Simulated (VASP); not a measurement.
# Al3GaO6 (R3) in VASP: a series of runs, part 2 of 3

VASP 6.6.1. Earlier steps stand in the parts before.

### 3 Single point, r2SCAN

The input, POSCAR:

```
Al3GaO6
1.0
    2.4077890398      1.3901376486      4.3678099106
   -2.4077890398      1.3901376486      4.3678099106
    0.0000000000     -2.7802753023      4.3678099090
Al Ga O
3 1 6
Direct
    0.8531575545      0.8531575545      0.8531575545
    0.6482043944      0.6482043944      0.6482043944
    0.3491418545      0.3491418545      0.3491418545
    0.1422502879      0.1422502879      0.1422502879
    0.7353943456      0.4568612171      0.0572660895
    0.9433608430      0.2487596475      0.5656037658
    0.0572660895      0.7353943456      0.4568612171
    0.4568612171      0.0572660895      0.7353943456
    0.5656037658      0.9433608430      0.2487596475
    0.2487596475      0.5656037658      0.9433608430
```

The input, INCAR.step1:

```
SYSTEM = Al3GaO6
  PREC = Accurate
  ENCUT = 520
  ISMEAR = 0
  SIGMA = 0.01
  LREAL = .FALSE.
  LASPH = .TRUE.
  NELM = 100
  NBANDS = 40
  GGA = PE
  ALGO = Normal
  EDIFF = 1E-4
  LWAVE = .TRUE.
  LCHARG = .FALSE.
```

The input, INCAR.step2:

```
SYSTEM = Al3GaO6
  PREC = Accurate
  ENCUT = 520
  EDIFF = 1E-7
  ISMEAR = 0
  SIGMA = 0.01
  LREAL = .FALSE.
  LASPH = .TRUE.
  NELM = 100
  ALGO = Normal
  ISIF = 2
  LWAVE = .FALSE.
  LCHARG = .FALSE.
  METAGGA = R2SCAN
  LMIXTAU = .TRUE.
  NBANDS = 40
  ISTART = 1
```

The input, KPOINTS:

```
Automatic mesh
0
G
  6 6 6
  0 0 0
```

Potentials or basis: VASP PAW PBE potentials, release 64 (Al, Ga_d, O).

Launch:

```bash
> cat potpaw_PBE.64/Al/POTCAR potpaw_PBE.64/Ga_d/POTCAR potpaw_PBE.64/O/POTCAR > POTCAR
> cp INCAR.step1 INCAR
> mpirun -np 1 vasp_std > vasp.out
> cp INCAR.step2 INCAR
> mpirun -np 1 vasp_std > vasp.out
```

OUTCAR:

```text
SYSTEM = Al3GaO6
   PREC = Accurate
   ENCUT = 520
   EDIFF = 1E-7
   ISMEAR = 0
   LREAL = .FALSE.
   LASPH = .TRUE.
   NELM = 100
   ISIF = 2
   METAGGA = R2SCAN
   ISTART = 1

 ion  position               nearest neighbor table
   1  0.853  0.853  0.853-  10 1.86   6 1.86   9 1.86   8 1.98   5 1.98   7 1.98   2 2.69   4 2.84
                             4 2.84   4 2.84   2 3.25   2 3.25   2 3.25
   2  0.648  0.648  0.648-   6 1.86  10 1.86   9 1.86   8 1.97   7 1.97   5 1.97   1 2.69   3 2.82
                             3 2.82   3 2.82   1 3.25   1 3.25   1 3.25
   3  0.349  0.349  0.349-   7 1.86   5 1.86   8 1.86   9 1.96   6 1.96  10 1.96   4 2.71   2 2.82
                             2 2.82   2 2.82
   4  0.142  0.142  0.142-   5 1.90   7 1.90   8 1.90   9 2.08  10 2.08   6 2.08   3 2.71   1 2.84
                             1 2.84   1 2.84
   5  0.735  0.457  0.057-   3 1.86   4 1.90   2 1.97   1 1.98
   6  0.943  0.249  0.566-   1 1.86   2 1.86   3 1.96   4 2.08
   7  0.057  0.735  0.457-   3 1.86   4 1.90   2 1.97   1 1.98
   8  0.457  0.057  0.735-   3 1.86   4 1.90   2 1.97   1 1.98
   9  0.566  0.943  0.249-   1 1.86   2 1.86   3 1.96   4 2.08
  10  0.249  0.566  0.943-   1 1.86   2 1.86   3 1.96   4 2.08

  LATTYP: Found a trigonal (rhomboedric) cell.
 ALAT       =     5.1776147170
 COS(alpha) =     0.5674787972

  Lattice vectors:

 A1 = (   2.4077890398,   1.3901376486,   4.3678099106)
 A2 = (  -2.4077890398,   1.3901376486,   4.3678099106)
 A3 = (   0.0000000000,  -2.7802753023,   4.3678099090)

Analysis of symmetry for initial positions (statically):
=====================================================================
 Subroutine PRICEL returns:
 Original cell was already a primitive cell.

 Routine SETGRP: Setting up the symmetry group for a
 trigonal (rhombohedral) supercell.

 Subroutine GETGRP returns: Found  3 space group operations
 (whereof  3 operations were pure point group operations)
 out of a pool of 12 trial point group operations.

The static configuration has the point symmetry C_3 .

Analysis of symmetry for dynamics (positions and initial velocities):
=====================================================================
 Subroutine PRICEL returns:
 Original cell was already a primitive cell.

 Routine SETGRP: Setting up the symmetry group for a
 trigonal (rhombohedral) supercell.

 Subroutine GETGRP returns: Found  3 space group operations
 (whereof  3 operations were pure point group operations)
 out of a pool of 12 trial point group operations.

The dynamic configuration has the point symmetry C_3 .

 Subroutine INISYM returns: Found  3 space group operations
 (whereof  3 operations are pure point group operations),
 and found     1 'primitive' translations

----------------------------------------------------------------------------------------

                                     Primitive cell

  volume of cell :      87.7185

  direct lattice vectors                    reciprocal lattice vectors
     2.407789040  1.390137649  4.367809911     0.207659389  0.119892204  0.076315898
    -2.407789040  1.390137649  4.367809911    -0.207659389  0.119892204  0.076315898
     0.000000000 -2.780275302  4.367809909     0.000000000 -0.239784408  0.076315897

  length of vectors
     5.177614717  5.177614717  5.177614717     0.251636004  0.251636004  0.251636004

  position of ions in fractional coordinates (direct lattice)
     0.853157555  0.853157555  0.853157555
     0.648204394  0.648204394  0.648204394
     0.349141854  0.349141854  0.349141854
     0.142250288  0.142250288  0.142250288
[... 79 lines left out ...]
   NGX,Y,Z   is equivalent  to a cutoff of  12.84, 12.84, 12.84 a.u.
   NGXF,Y,Z  is equivalent  to a cutoff of  25.69, 25.69, 25.69 a.u.
 SYSTEM =  Al3GaO6
   PREC   = accura    normal or accurate (medium, high low for compatibility)
   ISTART =      1    job   : 0-new  1-cont  2-samecut
   ICHARG =      0    charge: 1-file 2-atom 10-const
   ISPIN  =      1    spin polarized calculation?
   LNONCOLLINEAR =      F non collinear calculations
   LSORBIT =      F    spin-orbit coupling
   LASPH  =      T    aspherical Exc in radial PAW
   ENCUT  =  520.0 eV  38.22 Ry    6.18 a.u.   9.63  9.63  9.63*2*pi/ulx,y,z
   NELM   =    100;   NELMIN=  2; NELMDL=  0     # of ELM steps
   EDIFF  = 0.1E-06   stopping-criterion for ELM
   LREAL  =      F    real-space projection
   EDIFFG = 0.1E-05   stopping-criterion for IOM
   NSW    =      0    number of steps for IOM
   IBRION =     -1    ionic relax: 0-MD 1-quasi-New 2-CG
   NFREE  =      0    steps in history (QN), initial steepest desc. (CG)
   ISIF   =      2    stress and relaxation
   ISYM   =      2    0-nonsym 1-usesym 2-fastsym
   POTIM  = 0.5000    time-step for ionic-motion
   TEBEG  =    0.0;   TEEND  =   0.0 temperature during run
   PSTRESS=    0.0 pullay stress
   NELECT =      58.0000    total number of electrons
   NUPDOWN=      -1.0000    fix difference up-down
   EMIN   =  10.00;   EMAX   =-10.00  energy-range for DOS
   EFERMI =   0.00;   METHOD = LEGACY
   ISMEAR =     0;   SIGMA  =   0.01  broadening in eV -4-tet -1-fermi 0-gaus
   EFERMI_NEDOS =   21; number of points for ismear=-14 and -15
   IALGO  =     38    algorithm
   IMIX   =      4    mixing-type and parameters
     AMIX     =   0.40;   BMIX     =  1.00
     AMIX_MAG =   1.60;   BMIX_MAG =  1.00
  volume/ion in A,a.u.               =       8.77        59.20
  Fermi-wavevector in a.u.,A,eV,Ry     =   1.426222  2.695169 27.675730  2.034109
  Thomas-Fermi vector in A             =   2.546522
   LORBIT       =      0    0 simple, 1 ext, 2 COOP (PROOUT), +10 PAW based schemes
   METAGGA = R2SCAN    functional components
   LHFCALC =     F    Hartree Fock is set to
   AEXX    =    0.0000 exact exchange contribution
   IVDW    =     0    specifies the selected vdW correction
   LEPSILON=     F    determine dielectric tensor
   LRPA    =     F    only Hartree local field effects (RPA)
 non-spin polarized calculation
 Gauss-broadening in eV      SIGMA  =   0.01
  energy-cutoff  :      520.00
  volume of cell :       87.72
 maximum number of plane-waves:      2375
 NGX is ok and might be reduce to    40
   NGX = 19   NGY = 19   NGZ = 19

 number of electron      58.0000005 magnetization

 Free energy of the ion-electron system (eV)
  ---------------------------------------------------
  ext. energy  EPLUGINS =         0.00000000
  ---------------------------------------------------
  free energy    TOTEN  =       -97.72204049 eV

  energy without entropy =      -97.72204049  energy(sigma->0) =      -97.72204049

 E-fermi :   5.4518     XC(G=0): -12.4952

 val. band max:        5.3171958339   @ k =  -0.1667   0.1667   0.0000
 cond. band min:      11.1064209322   @ k =   0.0000   0.0000   0.0000
 fundamental gap:      5.7892250983
 Fermi energy:         5.4518388357

 k-point     1 :       0.0000    0.0000    0.0000
  band No.  band energies     occupation
      1     -14.8225      2.00000
      2     -12.5965      2.00000
      3     -12.4681      2.00000
      4     -12.4681      2.00000
      5     -12.1057      2.00000
      6     -12.1057      2.00000
[... 1021 lines left out ...]
     39      19.6265      0.00000
     40      19.7750      0.00000

 [... further k-points ...]

------------------------ aborting loop because EDIFF is reached ----------------------------------------

  FORCE on cell =-STRESS in cart. coord.  units (eV):
  Direction    XX          YY          ZZ          XY          YZ          ZX
  --------------------------------------------------------------------------------------
  -------------------------------------------------------------------------------------
  Total        0.1471456      0.1471456     -0.0012102     -0.0000183      0.0000000      0.0000000
  in kB        2.6876121      2.6876121     -0.0221051     -0.0003338      0.0000000      0.0000000
  external PRESSURE =       1.7843730 kB  Pullay stress =       0.0000000 kB

 VOLUME and BASIS-vectors are now :
 -----------------------------------------------------------------------------
  energy-cutoff  :      520.00
  volume of cell :       87.72
      direct lattice vectors                 reciprocal lattice vectors
     2.407789040  1.390137649  4.367809911     0.207659389  0.119892204  0.076315898
    -2.407789040  1.390137649  4.367809911    -0.207659389  0.119892204  0.076315898
     0.000000000 -2.780275302  4.367809909     0.000000000 -0.239784408  0.076315897

 POSITION                                       TOTAL-FORCE (eV/Angst)
 -----------------------------------------------------------------------------------
      0.00000     -0.00000     11.17929         0.000000      0.000000     -0.023137
      0.00000     -0.00000      8.49370         0.000000     -0.000000      0.018411
      0.00000     -0.00000      4.57496         0.000000      0.000000     -0.008613
      0.00000     -0.00000      1.86397         0.000000     -0.000000      0.066047
      0.67065      1.49818      5.45767        -0.114670      0.018343     -0.054494
      1.67245      0.08468      7.67741        -0.013117     -0.026115      0.036925
     -1.63279     -0.16829      5.45767         0.041449     -0.108479     -0.054494
      0.96214     -1.32989      5.45767         0.073221      0.090135     -0.054494
     -0.90956      1.40605      7.67741         0.029174      0.001698      0.036925
     -0.76289     -1.49073      7.67741        -0.016057      0.024417      0.036925
 -----------------------------------------------------------------------------------
    total drift:                               -0.000000      0.000000      0.015847

  FREE ENERGIE OF THE ION-ELECTRON SYSTEM (eV)
  ---------------------------------------------------
  free  energy   TOTEN  =       -97.7220404876 eV

  energy  without entropy=      -97.7220404876  energy(sigma->0) =      -97.72204049
```

Wall time 5 min (1 thread of Intel Xeon 6975P-C (Granite Rapids), shared host); peak memory 0.33 GiB.

Results:

```
Free energy            : -97.7220 eV
Pressure               : 0.2 GPa
Largest force          : 0.128 eV/Å
Band gap on the k mesh : 5.79 eV (least direct gap 5.86 eV)
```

Forces on the atoms (eV/Å):
```
Al   0.000  0.000 -0.023
Al   0.000  0.000  0.018
Al   0.000  0.000 -0.009
Ga   0.000  0.000  0.066
O   -0.115  0.018 -0.054
O   -0.013 -0.026  0.037
O    0.041 -0.108 -0.054
O    0.073  0.090 -0.054
O    0.029  0.002  0.037
O   -0.016  0.024  0.037
```

Caveat: the PAW data sets were made with another functional, which shifts forces and pressure a little. A k mesh can miss the band edges.

[end of part 2 of 3]
